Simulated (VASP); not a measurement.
# C (P-1) in VASP: single point with LDA

Aim: the single point of C with LDA.

Everything below comes from runs of VASP 6.6.1. Logs are shortened: lines on timing, memory, paths and dates and some standing lists are left out, and cuts for length are marked.

## Step 1: The cell of the first run

The typed cell holds 2 atoms: a = 3.595 Å, b = 3.595 Å, c = 3.595 Å, α = 39.76°, β = 39.76°, γ = 39.76°.

## Step 2: Single point, LDA (atoms moved at random)

The input, INCAR:

```
SYSTEM = C
ALGO = Normal ; EDIFF = 1E-6
ENCUT = 520 ; GGA = CA
ISIF = 2 ; ISMEAR = 0
LASPH = .True. ; LCHARG = .False.
LREAL = .False. ; LWAVE = .False.
NBANDS = 11 ; NELM = 100
PREC = Accurate ; SIGMA = 0.05
```

The input, KPOINTS:

```
k-points
0
Gamma
  12 12 12
  0 0 0
```

The input, POSCAR:

```
C
1.0
    1.2225127314      0.7058180546      3.3059979340
   -1.2225127314      0.7058180546      3.3059979340
    0.0000000000     -1.4116361091      3.3059979340
C
2
Direct
    0.2186565335      0.3410333820     -0.0721912363
    0.7813434665      0.6589666180      1.0721912363
```

Potentials or basis: VASP PAW LDA potentials, release 64 (C).

Launch:

```sh
cat potpaw_LDA.64/C/POTCAR > POTCAR
mpirun -np 1 vasp_std > vasp.out
```

OUTCAR:

```text
SYSTEM = C
   EDIFF = 1E-6
   ENCUT = 520
   GGA = CA
   ISIF = 2
   ISMEAR = 0
   LASPH = .True.
   LREAL = .False.
   NELM = 100
   PREC = Accurate

 ion  position               nearest neighbor table
   1  0.219  0.341  0.928-   2 0.97   2 1.55   2 1.86
   2  0.781  0.659  0.072-   1 0.97   1 1.55   1 1.86

 -----------------------------------------------------------------------------
|                                                                             |
|           W    W    AA    RRRRR   N    N  II  N    N   GGGG   !!!           |
|           W    W   A  A   R    R  NN   N  II  NN   N  G    G  !!!           |
|           W    W  A    A  R    R  N N  N  II  N N  N  G       !!!           |
|           W WW W  AAAAAA  RRRRR   N  N N  II  N  N N  G  GGG   !            |
|           WW  WW  A    A  R   R   N   NN  II  N   NN  G    G                |
|           W    W  A    A  R    R  N    N  II  N    N   GGGG   !!!           |
|                                                                             |
|     The distance between some ions is very small. Please check the          |
|     nearest-neighbor list in the OUTCAR file.                               |
|     I HOPE YOU KNOW WHAT YOU ARE DOING!                                     |
|                                                                             |
 -----------------------------------------------------------------------------

  LATTYP: Found a trigonal (rhomboedric) cell.
 ALAT       =     3.5947654783
 COS(alpha) =     0.7686893377

  Lattice vectors:

 A1 = (   1.2225127314,   0.7058180546,   3.3059979340)
 A2 = (  -1.2225127314,   0.7058180546,   3.3059979340)
 A3 = (   0.0000000000,  -1.4116361091,   3.3059979340)

Analysis of symmetry for initial positions (statically):
=====================================================================
 Subroutine PRICEL returns:
 Original cell was already a primitive cell.

 Routine SETGRP: Setting up the symmetry group for a
 trigonal (rhombohedral) supercell.

 Subroutine GETGRP returns: Found  2 space group operations
 (whereof  2 operations were pure point group operations)
 out of a pool of 12 trial point group operations.

The static configuration has the point symmetry S_2 .

Analysis of symmetry for dynamics (positions and initial velocities):
=====================================================================
 Subroutine PRICEL returns:
 Original cell was already a primitive cell.

 Routine SETGRP: Setting up the symmetry group for a
 trigonal (rhombohedral) supercell.

 Subroutine GETGRP returns: Found  2 space group operations
 (whereof  2 operations were pure point group operations)
 out of a pool of 12 trial point group operations.

The dynamic configuration has the point symmetry S_2 .

 Subroutine INISYM returns: Found  2 space group operations
[... 114 lines left out ...]
   IALGO  =     38    algorithm
   IMIX   =      4    mixing-type and parameters
     AMIX     =   0.40;   BMIX     =  1.00
     AMIX_MAG =   1.60;   BMIX_MAG =  1.00
  volume/ion in A,a.u.               =       8.56        57.75
  Fermi-wavevector in a.u.,A,eV,Ry     =   1.270491  2.400879 21.961799  1.614147
  Thomas-Fermi vector in A             =   2.403475
   LORBIT       =      0    0 simple, 1 ext, 2 COOP (PROOUT), +10 PAW based schemes
   GGA     = CA    functional components
   LHFCALC =     F    Hartree Fock is set to
   AEXX    =    0.0000 exact exchange contribution
   IVDW    =     0    specifies the selected vdW correction
   LEPSILON=     F    determine dielectric tensor
   LRPA    =     F    only Hartree local field effects (RPA)
 non-spin polarized calculation
 Gauss-broadening in eV      SIGMA  =   0.05
  energy-cutoff  :      520.00
  volume of cell :       17.12
 maximum number of plane-waves:       474
   NGX = 13   NGY = 13   NGZ = 13

 number of electron       8.0000000 magnetization

 Free energy of the ion-electron system (eV)
  ---------------------------------------------------
  ext. energy  EPLUGINS =         0.00000000
  ---------------------------------------------------
  free energy    TOTEN  =       -10.88256480 eV

  energy without entropy =      -10.88256480  energy(sigma->0) =      -10.88256480

 E-fermi :   4.9280     XC(G=0): -10.6832

 val. band max:        4.6900292114   @ k =   0.1667   0.3333   0.1667
 cond. band min:       5.1471432653   @ k =   0.5000  -0.0833   0.5000
 fundamental gap:      0.4571140540
 Fermi energy:         4.9280495192

 k-point     1 :       0.0000    0.0000    0.0000
  band No.  band energies     occupation
      1     -14.7720      2.00000
      2      -3.3102      2.00000
      3      -2.7561      2.00000
      4       4.5590      2.00000
      5       8.5878      0.00000
      6      11.1926      0.00000
      7      15.0530      0.00000
      8      18.8011      0.00000
      9      24.4757      0.00000
     10      25.8144      0.00000
     11      26.0526      0.00000
[... 309 lines left out ...]
 k-point    24 :      -0.1667   -0.0000   -0.0833
  band No.  band energies     occupation
      1     -14.3364      2.00000
      2      -3.8979      2.00000
      3      -2.2845      2.00000
      4       4.0000      2.00000
      5       9.0983      0.00000
      6      10.2578      0.00000
      7      15.5625      0.00000
      8      16.8347      0.00000
      9      22.6987      0.00000
     10      27.0369      0.00000
     11      28.8223      0.00000

 [... further k-points ...]

------------------------ aborting loop because EDIFF is reached ----------------------------------------

  FORCE on cell =-STRESS in cart. coord.  units (eV):
  Direction    XX          YY          ZZ          XY          YZ          ZX
  --------------------------------------------------------------------------------------
  -------------------------------------------------------------------------------------
  Total       41.5111604      9.8779993      0.1649592     13.9253093     -1.3982457     -4.4886504
  in kB     3885.7555324    924.6547168     15.4414204   1303.5132503   -130.8862669   -420.1712982
  external PRESSURE =    1608.6172232 kB  Pullay stress =       0.0000000 kB

 VOLUME and BASIS-vectors are now :
 -----------------------------------------------------------------------------
  energy-cutoff  :      520.00
  volume of cell :       17.12
      direct lattice vectors                 reciprocal lattice vectors
     1.222512731  0.705818055  3.305997934     0.408993696  0.236132620  0.100826843
    -1.222512731  0.705818055  3.305997934    -0.408993696  0.236132620  0.100826843
     0.000000000 -1.411636109  3.305997934     0.000000000 -0.472265241  0.100826843

 POSITION                                       TOTAL-FORCE (eV/Angst)
 -----------------------------------------------------------------------------------
     -0.14961     -0.91469      4.91767        54.388579     16.906502     -2.743681
      0.14961      0.91469      5.00033       -54.388579    -16.906502      2.743681
 -----------------------------------------------------------------------------------
    total drift:                                0.000000     -0.000000      0.000000

  FREE ENERGIE OF THE ION-ELECTRON SYSTEM (eV)
  ---------------------------------------------------
  free  energy   TOTEN  =       -10.8825647996 eV

  energy  without entropy=      -10.8825647996  energy(sigma->0) =      -10.88256480
```

stdout:

```text
POSCAR found type information on POSCAR C
 POSCAR found :  1 types and       2 ions
 scaLAPACK will be used
 LDA part: xc-table for (Slater(with rela. corr.)+CA(PZ))
 , standard interpolation
 -----------------------------------------------------------------------------
|                                                                             |
|           W    W    AA    RRRRR   N    N  II  N    N   GGGG   !!!           |
|           W    W   A  A   R    R  NN   N  II  NN   N  G    G  !!!           |
|           W    W  A    A  R    R  N N  N  II  N N  N  G       !!!           |
|           W WW W  AAAAAA  RRRRR   N  N N  II  N  N N  G  GGG   !            |
|           WW  WW  A    A  R   R   N   NN  II  N   NN  G    G                |
|           W    W  A    A  R    R  N    N  II  N    N   GGGG   !!!           |
|                                                                             |
|     The distance between some ions is very small. Please check the          |
|     nearest-neighbor list in the OUTCAR file.                               |
|     I HOPE YOU KNOW WHAT YOU ARE DOING!                                     |
|                                                                             |
 -----------------------------------------------------------------------------

 POSCAR, INCAR and KPOINTS ok, starting setup
 FFT: planning ... GRIDC
 FFT: planning ... GRID_SOFT
 FFT: planning ... GRID
 WAVECAR not read
 entering main loop
```

Run time: 98 s. Hardware: 1 thread of Intel Xeon 6975P-C (Granite Rapids), shared host; peak memory 0.23 GiB.

What came out:

```
Free energy   : -10.8826 eV
Pressure      : 160.9 GPa
Largest force : 57.022 eV/Å
```

Forces in eV/Å, atoms in the order of the input:
```
C    54.389  16.907  -2.744
C   -54.389 -16.907   2.744
```

Caveat: the cell differs from its parent crystal (atoms moved at random); atoms lie so close that the PAW spheres overlap strongly, which falsifies energies and pressures; the stress differs along the axes, from 2 to 389 GPa; forces of over 1 eV/Å act on the atoms, so gaps and moduli don't describe the material at rest.
